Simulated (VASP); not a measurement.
A run of VASP 6.6.1 is set up as follows.

POSCAR

```
BP
1.0
    0.0000000000      2.2219626534      2.2219626534
    2.2219626534      0.0000000000      2.2219626534
    2.2219626534      2.2219626534      0.0000000000
B P
1 1
Direct
    0.0000000000      0.0000000000      0.0000000000
    0.2500000000      0.2500000000      0.2500000000
```

The input INCAR.step1:

```
PREC = Accurate
ENCUT = 550
ISMEAR = 0
SIGMA = 0.02
LREAL = F
LASPH = T
NELM = 120
NBANDS = 11
GGA = PE
ALGO = Normal
EDIFF = 1E-5
LWAVE = T
LCHARG = F
GGA_COMPAT = F
```

File INCAR.step2:

```
PREC = Accurate
ENCUT = 550
EDIFF = 1E-6
ISMEAR = 0
SIGMA = 0.02
LREAL = F
LASPH = T
NELM = 120
ALGO = Normal
ISIF = 2
LWAVE = F
LCHARG = F
METAGGA = R2SCAN
LMIXTAU = T
NBANDS = 11
ISTART = 1
GGA_COMPAT = F
```

KPOINTS

```
regular mesh
0
Gamma
  10 10 10
```

Potentials or basis: VASP PAW PBE potentials, release 64 (B, P).

Run with:

```console
$ cat potpaw_PBE.64/B/POTCAR potpaw_PBE.64/P/POTCAR > POTCAR
$ cp INCAR.step1 INCAR
$ mpirun -np 1 vasp_std > vasp.out
$ cp INCAR.step2 INCAR
$ mpirun -np 1 vasp_std > vasp.out
```

(1) Estimate the band gap on the k mesh.

(2) Predict the pressure.

Answers

(1) 1.36 eV (least direct gap 3.74 eV).

(2) 11.2 GPa.

Caveat: the cell stands under pressure; the PAW data sets were made with another functional, which shifts forces and pressure a little.

Run time: the r2SCAN single point behind this (2 atoms in its input) took 50 s of wall time on one MPI rank of Intel Xeon 8259CL. The host was shared with other jobs, which can slow a run.
